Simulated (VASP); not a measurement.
Here is a VASP 6.6.1 calculation.

File INCAR:

```
SYSTEM = Ni
ALGO = Normal
EDIFF = 1E-6
ENCUT = 520
GGA = CA
ISIF = 2
ISMEAR = -1
ISPIN = 2
LASPH = .TRUE.
LCHARG = .TRUE.
LELF = .TRUE.
LMAXMIX = 4
LORBIT = 11
LREAL = .FALSE.
LVHAR = .TRUE.
LWAVE = .FALSE.
MAGMOM = 0.616 0.616 0.63 0.63
NBANDS = 32
NELM = 150
PREC = Accurate
SIGMA = 0.05
```

The input KPOINTS:

```
k-points
0
G
  17 17 5
  0 0 0
```

POSCAR

```
Ni
1.0
    2.4501057510      0.0000000000      0.0000000000
   -1.2250528755      2.1218538223      0.0000000000
    0.0000000000      0.0000000000      8.0329534163
Ni
4
Direct
    1.0000000000      1.0000000000      0.0000000000
    1.0000000000      1.0000000000      0.5000000000
    0.3333333333      0.6666666667      0.2500000000
    0.6666666667      0.3333333333      0.7500000000
```

Potentials or basis: VASP PAW LDA potentials, release 64 (Ni).

Run with:

```console
$ cat potpaw_LDA.64/Ni/POTCAR > POTCAR
$ mpirun -np 1 vasp_std > vasp.out
```

Estimate the net moment.

2.35 μB per cell.

What does it give for the site moments?

Ni +0.58, +0.59 (each value once) μB.

Stress tensor (GPa, compression positive):
```
-8.79  0.00  0.00
 0.00 -8.79  0.00
 0.00  0.00 -9.12
```

Caveat: the cell stands under tension.

The LDA single point behind this (4 atoms in its input) needed 7 min of wall time on one MPI rank of AMD EPYC (Zen 3). The host was shared with other jobs, which can slow a run.
